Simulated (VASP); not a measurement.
A run of VASP 6.6.1:

The input INCAR:

```
SYSTEM = C
PREC = Accurate
ENCUT = 520
EDIFF = 1E-6
ISMEAR = 0
SIGMA = 0.1
LREAL = .False.
LASPH = .True.
NELM = 60
ALGO = Normal
ISIF = 2
LWAVE = .False.
LCHARG = .False.
GGA = PE
IBRION = 2
NSW = 60
EDIFFG = -0.008
KPAR = 4
```

The input KPOINTS:

```
Automatic mesh
0
Gamma
  24 24 6
  0 0 0
```

POSCAR

```
C
1.0
    2.4665327983      0.0000000000      0.0000000000
   -1.2332663992      2.1360800626      0.0000000000
    0.2539634408      0.0000000000      8.4654480266
C
4
Direct
    0.0000000000      0.0000000000      0.2500000000
    0.0000000000      0.0000000000      0.7500000000
    0.3333333333      0.6666666667      0.2500000000
    0.6666666666      0.3333333333      0.7500000000
```

Potentials or basis: VASP PAW PBE potentials, release 64 (C).

The run is started by

```sh
$ cat potpaw_PBE.64/C/POTCAR > POTCAR
$ mpirun -np 4 vasp_std > vasp.out
```

Hardware: 4 MPI ranks on Intel(R) Xeon(R) Platinum 8488C (Sapphire Rapids), with other jobs on the host.

Task: Estimate the wall time of this run.

Result: It took 71 s on 4 MPI ranks on Intel(R) Xeon(R) Platinum 8488C (Sapphire Rapids), on a shared host, peak memory 0.44 GiB a rank. Counts: scf iterations 13, k points 914, ion steps 1.
